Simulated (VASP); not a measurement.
# TiTeAs3 (P-6m2) in VASP: a series of runs, part 2 of 2

VASP 6.6.1. The steps go on from the part before.

### 3 Relaxation of cell and atoms, PBE

This run uses another cell than the first one, of 22.13 Å³/atom.

File INCAR:

```
SYSTEM = TiTeAs3
PREC     = Accurate       ! precision mode
ENCUT    = 600            ! plane-wave cutoff, eV
EDIFF    = 1E-6           ! SCF threshold, eV
ISMEAR   = 0              ! smearing method
SIGMA    = 0.1            ! smearing width, eV
LREAL    = .False.        ! projectors in reciprocal space
LASPH    = .True.         ! aspherical terms in the spheres
NELM     = 60             ! most SCF steps
ALGO     = Fast           ! electronic algorithm
ISIF     = 3              ! what is computed and relaxed
LWAVE    = .False.        ! write WAVECAR
LCHARG   = .False.        ! write CHGCAR
GGA      = PE             ! functional
IBRION   = 2              ! ionic algorithm
NSW      = 100            ! ionic steps
EDIFFG   = -0.01          ! ionic threshold
```

File KPOINTS:

```
Automatic mesh
0
Gamma
  12 12 6
  0 0 0
```

File POSCAR:

```
TiTeAs3
1.0
    4.6347561463      0.0000000000      0.0000000000
   -2.3173780732      4.0138165630      0.0000000000
    0.0000000000      0.0000000000      5.9473756719
Ti Te As
1 1 3
Direct
    0.3333333333      0.6666666667      0.5000000000
    0.6666666667      0.3333333333      0.0000000000
    0.0000000000      0.0000000000      0.7171573927
    0.0000000000      0.0000000000      0.2828426073
    0.6666666667      0.3333333333      0.5000000000
```

Potentials or basis: VASP PAW PBE potentials, release 64 (Ti_sv, Te, As).

The run is started by

```bash
> cat potpaw_PBE.64/Ti_sv/POTCAR potpaw_PBE.64/Te/POTCAR potpaw_PBE.64/As/POTCAR > POTCAR
> mpirun -np 1 vasp_std > vasp.out
```

OUTCAR:

```text
SYSTEM = TiTeAs3
   PREC = Accurate
   ENCUT = 600
   EDIFF = 1E-6
   ISMEAR = 0
   LREAL = .False.
   LASPH = .True.
   NELM = 60
   ISIF = 3
   GGA = PE
   IBRION = 2
   NSW = 100
   EDIFFG = -0.01

 ion  position               nearest neighbor table
   1  0.333  0.667  0.500-   5 2.68   5 2.68   5 2.68
   2  0.667  0.333  0.000-   5 2.97   5 2.97   3 3.16   4 3.16   3 3.16   4 3.16   3 3.16   4 3.16

   3  0.000  0.000  0.717-   4 2.58   2 3.16   2 3.16   2 3.16
   4  0.000  0.000  0.283-   3 2.58   2 3.16   2 3.16   2 3.16
   5  0.667  0.333  0.500-   1 2.68   1 2.68   1 2.68   2 2.97   2 2.97

  LATTYP: Found a hexagonal cell.
 ALAT       =     4.6347561463
 C/A-ratio  =     1.2832122088

  Lattice vectors:

 A1 = (   4.6347561463,   0.0000000000,   0.0000000000)
 A2 = (  -2.3173780732,   4.0138165630,   0.0000000000)
 A3 = (   0.0000000000,   0.0000000000,   5.9473756719)

Analysis of symmetry for initial positions (statically):
=====================================================================
 Subroutine PRICEL returns:
 Original cell was already a primitive cell.
[... 184 lines left out ...]
  Direction    XX          YY          ZZ          XY          YZ          ZX
  --------------------------------------------------------------------------------------
  -------------------------------------------------------------------------------------
  Total       -0.4032357     -0.4032357      0.6735319      0.0000000     -0.0000000      0.0000000
  in kB       -5.8392867     -5.8392867      9.7534661      0.0000000     -0.0000000      0.0000000
  external PRESSURE =      -0.6417024 kB  Pullay stress =       0.0000000 kB
[... 260 lines left out ...]
--------------------------------------- Ionic step        8  -------------------------------------------

 number of electron      33.0000001 magnetization

 Free energy of the ion-electron system (eV)
  ---------------------------------------------------
  ext. energy  EPLUGINS =         0.00000000
  ---------------------------------------------------
  free energy    TOTEN  =       -23.92735283 eV

  energy without entropy =      -23.90749097  energy(sigma->0) =      -23.91742190

 E-fermi :   6.2387     XC(G=0): -10.1697

 val. band max:        6.2365166541   @ k =   0.4167   0.1667   0.1667
 cond. band min:       6.2499158998   @ k =   0.3333   0.0000   0.0000
 fundamental gap:      0.0133992457
 Fermi energy:         6.2386858710

 k-point     1 :       0.0000    0.0000    0.0000
  band No.  band energies     occupation
      1     -50.9253      2.00000
      2     -27.4410      2.00000
      3     -27.0612      2.00000
      4     -27.0612      2.00000
      5      -7.8114      2.00000
      6      -4.4003      2.00000
[... 541 lines left out ...]
     19       7.1996      0.00000
     20       7.6063      0.00000

 [... further k-points ...]

------------------------ aborting loop because EDIFF is reached ----------------------------------------

  FORCE on cell =-STRESS in cart. coord.  units (eV):
  Direction    XX          YY          ZZ          XY          YZ          ZX
  --------------------------------------------------------------------------------------
  -------------------------------------------------------------------------------------
  Total       -0.0041826     -0.0041826     -0.0356103      0.0000000      0.0000000      0.0000000
  in kB       -0.0602229     -0.0602229     -0.5127295      0.0000000      0.0000000      0.0000000
  external PRESSURE =      -0.2110584 kB  Pullay stress =       0.0000000 kB
[... 20 lines left out ...]
  FREE ENERGIE OF THE ION-ELECTRON SYSTEM (eV)
  ---------------------------------------------------
  free  energy   TOTEN  =       -23.9273528272 eV

  energy  without entropy=      -23.9074909669  energy(sigma->0) =      -23.91742190

 reached required accuracy - stopping structural energy minimisation
```

CONTCAR:

```text
TiTeAs3
   1.00000000000000
     4.6072122505551407    0.0000000000003467   -0.0000000000000000
    -2.3036061253269726    3.9899628495663384   -0.0000000000000000
    -0.0000000000000000   -0.0000000000000000    6.0532867373402857
  Ti              Te              As
     1     1     3
Direct
     0.3333333332999970    0.6666666667000030    0.5000000000000000
     0.6666666667000030    0.3333333332999970    0.0000000000000000
     1.0000000000000000    1.0000000000000000    0.7137357922412646
     0.0000000000000000    0.0000000000000000    0.2862642077587353
     0.6666666667000030    0.3333333332999970    0.5000000000000000

  0.00000000E+00  0.00000000E+00  0.00000000E+00
  0.00000000E+00  0.00000000E+00  0.00000000E+00
  0.00000000E+00  0.00000000E+00  0.00000000E+00
  0.00000000E+00  0.00000000E+00  0.00000000E+00
  0.00000000E+00  0.00000000E+00  0.00000000E+00
```

Run time: 38 min. Hardware: 1 thread of Oxide Virtual Turin-like, shared host; peak memory 0.43 GiB.

What came out:

```
Free energy                           : -23.9274 eV
Relaxed volume                        : 22.26 Å³/atom
Relaxed cell                          : a = 4.607 Å, b = 4.607 Å, c = 6.053 Å, α = 90.00°, β = 90.00°, γ = 120.00°
Space group after relaxing (to 0.1 Å) : P-6m2 (No. 187)
Energy gained by relaxing             : 1.8 meV/atom
Ionic steps                           : 8
Pressure after relaxing               : 0.0 GPa
Largest force after relaxing          : 0.004 eV/Å
Band gap on the k mesh                : zero (an odd number of electrons rules out a gap without spin polarisation)
```

Forces on the atoms (eV/Å):
```
Ti   0.000  0.000  0.000
Te   0.000  0.000  0.000
As   0.000  0.000 -0.004
As   0.000  0.000  0.004
As   0.000  0.000  0.000
```

The path:
| step | energy change (eV) | largest force (eV/Å) | pressure (GPa) | volume (Å³) |
| --- | --- | --- | --- | --- |
| 1 | 0.0000 | 0.0505 | -0.06 | 110.64 |
| 2 | -0.0057 | 0.0477 | 0.11 | 110.49 |
| 3 | -0.0074 | 0.0440 | 0.28 | 110.36 |
| 4 | -0.0080 | 0.0664 | -0.11 | 111.06 |
| 5 | -0.0080 | 0.0651 | -0.10 | 110.99 |
| 6 | -0.0085 | 0.0413 | -0.06 | 111.10 |
| 7 | -0.0088 | 0.0155 | -0.03 | 111.22 |
| 8 | -0.0088 | 0.0037 | -0.02 | 111.28 |

Final structure:
```
Ti Te As
1.0
     4.60721    0.00000    0.00000
    -2.30361    3.98996    0.00000
     0.00000    0.00000    6.05329
Ti Te As
1 1 3
Cartesian
  0.0000 2.6600 3.0266
  2.3036 1.3300 0.0000
  2.3036 3.9900 4.3204
  0.0000 0.0000 1.7328
  2.3036 1.3300 3.0266
```

Caveat: spin-orbit coupling is left out, which moves the levels of the heavy elements; an odd number of electrons without spin polarisation forces a metal; a magnetic or distorted state may lie lower.
